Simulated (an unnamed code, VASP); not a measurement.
# Mo: VASP beside the unnamed code

INCAR

```
SYSTEM = Mo
PREC = Accurate
ENCUT = 520
EDIFF = 1E-6
ISMEAR = 0
SIGMA = 0.15
LREAL = .FALSE.
LASPH = .TRUE.
NELM = 80
ALGO = Fast
ISIF = 2
LWAVE = .FALSE.
LCHARG = .FALSE.
GGA = PE
NBANDS = 13
```

File KPOINTS:

```
Automatic mesh
0
G
  22 22 22
  0 0 0
```

The input POSCAR:

```
Mo
1.0
   -0.7232904762      1.7026376680      1.7026376680
    1.7026376680     -0.7232904762      1.7026376680
    1.7026376680      1.7026376680     -0.7232904762
Mo
1
Direct
    0.0000000000      0.0000000000      0.0000000000
```

Input for the unnamed code:

```yaml
crystal:
  lattice:
    - [-0.7232904762, 1.702637668, 1.702637668]
    - [1.702637668, -0.7232904762, 1.702637668]
    - [1.702637668, 1.702637668, -0.7232904762]
  atoms:
    - { symbol: Mo, position: [0.0, 0.0, 0.0] }
basis:
  ecutwfc: 420
kpoints:
  mp_grid: { grid: [22, 22, 22] }
hamiltonian:
  xc: pbe
scf:
  occupations: { method: gaussian, width: 0.15 }
output:
  forces: true
  stress: true
  eigenvalues: true
  write_density: true
  write_potential: true
  elf: true
  volumetric_format: npy
```

Alike in both runs: task single point; functional PBE; k mesh 22 × 22 × 22; occupations gaussian, width 0.15 eV; no spin polarisation.

|  | VASP | unnamed code |
| --- | --- | --- |
| version | VASP 6.6.1 | unnamed code |
| potentials or method | VASP PAW PBE potentials, release 64 (Mo_sv) | scalar-relativistic, plane waves, PAW |
| plane-wave cutoff (eV) | 520 | 420 |
| valence electrons in the cell | 14 | 14 |

|  | VASP | unnamed code | unnamed code less VASP |
| --- | --- | --- | --- |
| gap on the k mesh at the Fermi level (eV) | none | none | - |
| pressure (GPa) | 24.7 | 23.9 | -0.82 |
| traceless stress, the component that is largest in VASP (GPa) | 8.02 | 8.00 | -0.021 |

A gap of «none» marks a metal or a gap that the smearing closes. The functional is the same, so the differences come from potentials, cutoffs and numerics.

Cost of the runs:

|  | VASP | unnamed code |
| --- | --- | --- |
| wall time | not given | 10 s |
| run on | 1 core | 1 thread |
| processor | AMD EPYC 9R45 (Zen 5) | AMD EPYC 7R43 (Zen 3) |
| launch command | `mpirun -np 1 vasp_std > vasp.out` | `dft run input.yaml --threads 1 --pin off --max-ram 2048MiB --backend cpu --events-out ev --progress --plain --runs-dir out` |

Each run was timed once on a host shared with other jobs, which can slow it. A time includes anything else that the run computed. The unnamed code was a development build. These times show the scale of the cost.
